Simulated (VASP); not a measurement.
# GaN (P6_3mc) in VASP: a series of runs

The runs below take GaN through single point, with PBE.

Program: VASP 6.6.1. These are calculated values, not measurements. Logs are shortened: lines on timing, memory, paths and dates and some standing lists are left out, and cuts for length are marked.

## (1) The cell of the first run

It takes space group P6_3mc (No. 186, hexagonal). The conventional cell has a = 3.219 Å, b = 3.219 Å, c = 5.244 Å, α = 90.00°, β = 90.00°, γ = 120.00°. Within 2.6 Å of Ga (site symmetry 3m) lie 4 N at 1.97 to 1.98 Å. N (site symmetry 3m) has 4 Ga at 1.97 to 1.98 Å within 2.6 Å.

## (2) Single point, PBE

Contents of INCAR:

```
SYSTEM = GaN
  PREC = Accurate
  ENCUT = 600
  EDIFF = 1E-6
  ISMEAR = 0
  SIGMA = 0.02
  LREAL = .FALSE.
  LASPH = .TRUE.
  NELM = 120
  ALGO = Normal
  ISIF = 2
  LWAVE = .FALSE.
  LCHARG = .FALSE.
  GGA = PE
  NBANDS = 26
  GGA_COMPAT = .FALSE.
```

Contents of KPOINTS:

```
regular mesh
0
G
  12 12 6
  0 0 0
```

Contents of POSCAR:

```
GaN
1.0
    3.2186220937      0.0000000000      0.0000000000
   -1.6093110468      2.7874084983      0.0000000000
    0.0000000000      0.0000000000      5.2435441009
Ga N
2 2
Direct
    0.3333333333      0.6666666667      0.0001331003
    0.6666666667      0.3333333333      0.5001331003
    0.3333333333      0.6666666667      0.3768668997
    0.6666666667      0.3333333333      0.8768668997
```

Potentials or basis: VASP PAW PBE potentials, release 64 (Ga_d, N).

On the command line:

```
> cat potpaw_PBE.64/Ga_d/POTCAR potpaw_PBE.64/N/POTCAR > POTCAR
> mpirun -np 1 vasp_std > vasp.out
```

OUTCAR:

```text
SYSTEM = GaN
   PREC = Accurate
   ENCUT = 600
   EDIFF = 1E-6
   ISMEAR = 0
   LREAL = .FALSE.
   LASPH = .TRUE.
   NELM = 120
   ISIF = 2
   GGA = PE

 ion  position               nearest neighbor table
   1  0.333  0.667  0.000-   4 1.97   4 1.97   4 1.97   3 1.98
   2  0.667  0.333  0.500-   3 1.97   3 1.97   3 1.97   4 1.98
   3  0.333  0.667  0.377-   2 1.97   2 1.97   2 1.97   1 1.98
   4  0.667  0.333  0.877-   1 1.97   1 1.97   1 1.97   2 1.98

  LATTYP: Found a hexagonal cell.
 ALAT       =     3.2186220937
 C/A-ratio  =     1.6291269830

  Lattice vectors:

 A1 = (   3.2186220937,   0.0000000000,   0.0000000000)
 A2 = (  -1.6093110468,   2.7874084983,   0.0000000000)
 A3 = (   0.0000000000,   0.0000000000,   5.2435441009)

Analysis of symmetry for initial positions (statically):
=====================================================================
 Subroutine PRICEL returns:
 Original cell was already a primitive cell.

 Routine SETGRP: Setting up the symmetry group for a
 hexagonal supercell.

 Subroutine GETGRP returns: Found 12 space group operations
 (whereof  6 operations were pure point group operations)
 out of a pool of 24 trial point group operations.

The static configuration has the point symmetry C_3v.
 The point group associated with its full space group is C_6v.

Analysis of symmetry for dynamics (positions and initial velocities):
=====================================================================
 Subroutine PRICEL returns:
 Original cell was already a primitive cell.

 Routine SETGRP: Setting up the symmetry group for a
 hexagonal supercell.

 Subroutine GETGRP returns: Found 12 space group operations
 (whereof  6 operations were pure point group operations)
 out of a pool of 24 trial point group operations.

The dynamic configuration has the point symmetry C_3v.
 The point group associated with its full space group is C_6v.

 Subroutine INISYM returns: Found 12 space group operations
 (whereof  6 operations are pure point group operations),
 and found     1 'primitive' translations

----------------------------------------------------------------------------------------

                                     Primitive cell

  volume of cell :      47.0431

  direct lattice vectors                    reciprocal lattice vectors
     3.218622094  0.000000000  0.000000000     0.310691958  0.179378086  0.000000000
    -1.609311047  2.787408498  0.000000000     0.000000000  0.358756171  0.000000000
     0.000000000  0.000000000  5.243544101     0.000000000  0.000000000  0.190710706

  length of vectors
     3.218622094  3.218622094  5.243544101     0.358756171  0.358756171  0.190710706

  position of ions in fractional coordinates (direct lattice)
     0.333333333  0.666666667  0.000133100
     0.666666667  0.333333333  0.500133100
     0.333333333  0.666666667  0.376866900
     0.666666667  0.333333333  0.876866900

  ion indices of the primitive-cell ions
   primitive index   ion index
                 1           1
                 2           2
                 3           3
                 4           4

----------------------------------------------------------------------------------------

 KPOINTS: regular mesh

Automatic generation of k-mesh.
 Grid dimensions read from file:
 generate k-points for:   12   12    6

 Generating k-lattice:

  Cartesian coordinates                     Fractional coordinates (reciprocal lattice)
     0.025890996  0.014948174  0.000000000     0.083333333 -0.000000000  0.000000000
     0.000000000  0.029896348  0.000000000     0.000000000  0.083333333  0.000000000
     0.000000000  0.000000000  0.031785118     0.000000000  0.000000000  0.166666667

  Length of vectors
     0.029896348  0.029896348  0.031785118

  Shift w.r.t. Gamma in fractional coordinates (k-lattice)
     0.000000000  0.000000000  0.000000000

 Subroutine IBZKPT returns following result:
 ===========================================

 Found     76 irreducible k-points:

 Following reciprocal coordinates:
            Coordinates               Weight
  0.000000  0.000000  0.000000      1.000000
  0.083333  0.000000  0.000000      6.000000
  0.166667  0.000000  0.000000      6.000000
  0.250000  0.000000  0.000000      6.000000
  0.333333  0.000000  0.000000      6.000000
  0.416667  0.000000  0.000000      6.000000
[... 16 lines left out ...]
  0.250000  0.000000  0.166667     12.000000
  0.333333  0.000000  0.166667     12.000000
 [... further k-points ...]
   k-points           NKPTS =     76   k-points in BZ     NKDIM =     76   number of bands    NBANDS=     26
   number of dos      NEDOS =    301   number of ions     NIONS =      4
   total plane-waves  NPLWV =  32928
   dimension x,y,z NGX =    28 NGY =   28 NGZ =   42
   dimension x,y,z NGXF=    56 NGYF=   56 NGZF=   84
   ions per type =               2   2
   NGX,Y,Z   is equivalent  to a cutoff of  14.46, 14.46, 13.32 a.u.
   NGXF,Y,Z  is equivalent  to a cutoff of  28.92, 28.92, 26.63 a.u.
 SYSTEM =  GaN
   PREC   = accura    normal or accurate (medium, high low for compatibility)
   ISTART =      0    job   : 0-new  1-cont  2-samecut
   ICHARG =      2    charge: 1-file 2-atom 10-const
   ISPIN  =      1    spin polarized calculation?
   LNONCOLLINEAR =      F non collinear calculations
   LSORBIT =      F    spin-orbit coupling
   LASPH  =      T    aspherical Exc in radial PAW
   ENCUT  =  600.0 eV  44.10 Ry    6.64 a.u.   6.43  6.43 10.47*2*pi/ulx,y,z
   NELM   =    120;   NELMIN=  2; NELMDL= -5     # of ELM steps
   EDIFF  = 0.1E-05   stopping-criterion for ELM
   LREAL  =      F    real-space projection
   EDIFFG = 0.1E-04   stopping-criterion for IOM
   NSW    =      0    number of steps for IOM
   IBRION =     -1    ionic relax: 0-MD 1-quasi-New 2-CG
   NFREE  =      0    steps in history (QN), initial steepest desc. (CG)
   ISIF   =      2    stress and relaxation
   ISYM   =      2    0-nonsym 1-usesym 2-fastsym
   POTIM  = 0.5000    time-step for ionic-motion
   TEBEG  =    0.0;   TEEND  =   0.0 temperature during run
   PSTRESS=    0.0 pullay stress
   NELECT =      36.0000    total number of electrons
   NUPDOWN=      -1.0000    fix difference up-down
   EMIN   =  10.00;   EMAX   =-10.00  energy-range for DOS
   EFERMI =   0.00;   METHOD = LEGACY
   ISMEAR =     0;   SIGMA  =   0.02  broadening in eV -4-tet -1-fermi 0-gaus
   EFERMI_NEDOS =   21; number of points for ismear=-14 and -15
   IALGO  =     38    algorithm
   IMIX   =      4    mixing-type and parameters
     AMIX     =   0.40;   BMIX     =  1.00
     AMIX_MAG =   1.60;   BMIX_MAG =  1.00
  volume/ion in A,a.u.               =      11.76        79.37
  Fermi-wavevector in a.u.,A,eV,Ry     =   1.497421  2.829715 30.507917  2.242269
  Thomas-Fermi vector in A             =   2.609311
   LORBIT       =      0    0 simple, 1 ext, 2 COOP (PROOUT), +10 PAW based schemes
   GGA     = PE    functional components
   LHFCALC =     F    Hartree Fock is set to
   AEXX    =    0.0000 exact exchange contribution
   IVDW    =     0    specifies the selected vdW correction
   LEPSILON=     F    determine dielectric tensor
   LRPA    =     F    only Hartree local field effects (RPA)
 non-spin polarized calculation
 Gauss-broadening in eV      SIGMA  =   0.02
  energy-cutoff  :      600.00
  volume of cell :       47.04
 maximum number of plane-waves:      1591
 NGX is ok and might be reduce to    28

 number of electron      36.0000003 magnetization

 Free energy of the ion-electron system (eV)
  ---------------------------------------------------
  ext. energy  EPLUGINS =         0.00000000
  ---------------------------------------------------
  free energy    TOTEN  =       -24.33085672 eV

  energy without entropy =      -24.33085672  energy(sigma->0) =      -24.33085672

 E-fermi :   5.1519     XC(G=0): -11.5139

 val. band max:        5.0062190634   @ k =   0.0000   0.0000   0.0000
 cond. band min:       6.7206815439   @ k =   0.0000   0.0000   0.0000
 fundamental gap:      1.7144624805
 Fermi energy:         5.1519129427

 k-point     1 :       0.0000    0.0000    0.0000
  band No.  band energies     occupation
      1     -10.7278      2.00000
      2      -9.9053      2.00000
      3      -8.4145      2.00000
      4      -8.4002      2.00000
      5      -8.4002      2.00000
      6      -8.3444      2.00000
[... 18 lines left out ...]
     25      16.4924      0.00000
     26      16.4924      0.00000

 k-point     2 :       0.0833    0.0000    0.0000
  band No.  band energies     occupation
      1     -10.6635      2.00000
      2      -9.8896      2.00000
      3      -8.4087      2.00000
      4      -8.3909      2.00000
      5      -8.3765      2.00000
      6      -8.3372      2.00000
[... 18 lines left out ...]
     25      16.1475      0.00000
     26      16.6415      0.00000

 k-point     3 :       0.1667    0.0000    0.0000
  band No.  band energies     occupation
      1     -10.4898      2.00000
      2      -9.8513      2.00000
      3      -8.3864      2.00000
      4      -8.3684      2.00000
      5      -8.3230      2.00000
      6      -8.2976      2.00000
[... 18 lines left out ...]
     25      16.1619      0.00000
     26      16.9939      0.00000

 k-point     4 :       0.2500    0.0000    0.0000
  band No.  band energies     occupation
      1     -10.2649      2.00000
      2      -9.8096      2.00000
      3      -8.3633      2.00000
      4      -8.3460      2.00000
      5      -8.2845      2.00000
      6      -8.2511      2.00000
[... 18 lines left out ...]
     25      16.2677      0.00000
     26      17.4611      0.00000

 k-point     5 :       0.3333    0.0000    0.0000
  band No.  band energies     occupation
      1     -10.0681      2.00000
      2      -9.7797      2.00000
      3      -8.3510      2.00000
      4      -8.3348      2.00000
      5      -8.2577      2.00000
      6      -8.2063      2.00000
[... 18 lines left out ...]
     25      16.4566      0.00000
     26      17.8915      0.00000

 k-point     6 :       0.4167    0.0000    0.0000
  band No.  band energies     occupation
      1      -9.9497      2.00000
      2      -9.7645      2.00000
      3      -8.3509      2.00000
      4      -8.3325      2.00000
      5      -8.2474      2.00000
      6      -8.2019      2.00000
[... 427 lines left out ...]
 k-point    21 :       0.0833    0.0000    0.1667
  band No.  band energies     occupation
      1     -10.5902      2.00000
      2      -9.9128      2.00000
      3      -8.3997      2.00000
      4      -8.3892      2.00000
      5      -8.3613      2.00000
      6      -8.3424      2.00000
[... 18 lines left out ...]
     25      16.0039      0.00000
     26      16.4098      0.00000

 k-point    22 :       0.1667    0.0000    0.1667
  band No.  band energies     occupation
      1     -10.4249      2.00000
      2      -9.8681      2.00000
      3      -8.3828      2.00000
      4      -8.3653      2.00000
      5      -8.3274      2.00000
      6      -8.3039      2.00000
[... 18 lines left out ...]
     25      15.7759      0.00000
     26      16.7951      0.00000

 k-point    23 :       0.2500    0.0000    0.1667
  band No.  band energies     occupation
      1     -10.2137      2.00000
      2      -9.8190      2.00000
      3      -8.3635      2.00000
      4      -8.3402      2.00000
      5      -8.2966      2.00000
      6      -8.2578      2.00000
[... 18 lines left out ...]
     25      15.9114      0.00000
     26      17.3021      0.00000

 k-point    24 :       0.3333    0.0000    0.1667
  band No.  band energies     occupation
      1     -10.0321      2.00000
      2      -9.7831      2.00000
      3      -8.3549      2.00000
      4      -8.3257      2.00000
      5      -8.2717      2.00000
      6      -8.2137      2.00000
[... 18 lines left out ...]
     25      16.1654      0.00000
     26      17.8765      0.00000

 [... further k-points ...]

------------------------ aborting loop because EDIFF is reached ----------------------------------------

  FORCE on cell =-STRESS in cart. coord.  units (eV):
  Direction    XX          YY          ZZ          XY          YZ          ZX
  --------------------------------------------------------------------------------------
  -------------------------------------------------------------------------------------
  Total       -0.0128021     -0.0128021     -0.0029979     -0.0000000      0.0000000     -0.0000000
  in kB       -0.4360092     -0.4360092     -0.1021029     -0.0000000      0.0000000     -0.0000000
  external PRESSURE =      -0.3247071 kB  Pullay stress =       0.0000000 kB

 VOLUME and BASIS-vectors are now :
 -----------------------------------------------------------------------------
  energy-cutoff  :      600.00
  volume of cell :       47.04
      direct lattice vectors                 reciprocal lattice vectors
     3.218622094  0.000000000  0.000000000     0.310691958  0.179378086  0.000000000
    -1.609311047  2.787408498  0.000000000     0.000000000  0.358756171  0.000000000
     0.000000000  0.000000000  5.243544101     0.000000000  0.000000000  0.190710706

 POSITION                                       TOTAL-FORCE (eV/Angst)
 -----------------------------------------------------------------------------------
     -0.00000      1.85827      0.00070        -0.000000      0.000000      0.000205
      1.60931      0.92914      2.62247         0.000000      0.000000      0.000205
     -0.00000      1.85827      1.97612         0.000000     -0.000000     -0.000205
      1.60931      0.92914      4.59789        -0.000000      0.000000     -0.000205
 -----------------------------------------------------------------------------------
    total drift:                                0.000000      0.000001     -0.000066

  FREE ENERGIE OF THE ION-ELECTRON SYSTEM (eV)
  ---------------------------------------------------
  free  energy   TOTEN  =       -24.3308567215 eV

  energy  without entropy=      -24.3308567215  energy(sigma->0) =      -24.33085672
```

Wall time 2.6 min (1 thread of Intel Xeon 8481C, shared host); peak memory 0.24 GiB.

Results:

| Item | Value |
| --- | --- |
| Free energy | -24.3309 eV |
| Pressure | 0.0 GPa |
| Band gap on the k mesh | 1.71 eV |

## (3) Single point, PBE

Contents of INCAR:

```
ALGO = Normal
EDIFF = 1E-6
ENCUT = 600
GGA = PE
GGA_COMPAT = F
ISIF = 2
ISMEAR = 0
LASPH = T
LCHARG = F
LREAL = F
LWAVE = F
NBANDS = 26
NELM = 120
PREC = Accurate
SIGMA = 0.02
```

Contents of KPOINTS:

```
k-points
0
Gamma
  12 12 6
```

POSCAR is that of step 2.

Potentials or basis: VASP PAW PBE potentials, release 64 (Ga_d, N).

On the command line:

```
> cat potpaw_PBE.64/Ga_d/POTCAR potpaw_PBE.64/N/POTCAR > POTCAR
> mpirun -np 1 vasp_std > vasp.out
```

Wall time 2.4 min (1 thread of Intel Xeon 8481C, shared host); peak memory 0.24 GiB.

It converged, with:

* Free energy: -24.3309 eV
* Pressure: 0.0 GPa
* Band gap on the k mesh: 1.71 eV

Levels at points of the mesh, in eV from the valence-band top:
```
           k point  band 14  band 15  band 16  band 17  band 18  band 19  band 20  band 21  band 22  band 23
(0.00, 0.00, 0.00)    -1.00    -1.00    -0.04     0.00     0.00     1.71     4.06     9.02     9.73     9.73
(0.50, 0.00, 0.00)    -5.19    -4.06    -2.64    -2.11    -0.96     4.98     5.37     5.98     8.34    10.16
(0.00, 0.00, 0.50)    -3.79    -0.51    -0.51    -0.51    -0.51     4.06     4.06     8.31     8.31    10.24
(0.50, 0.00, 0.50)    -6.44    -1.87    -1.87    -1.83    -1.83     4.31     4.31     7.57     7.57     9.79
```
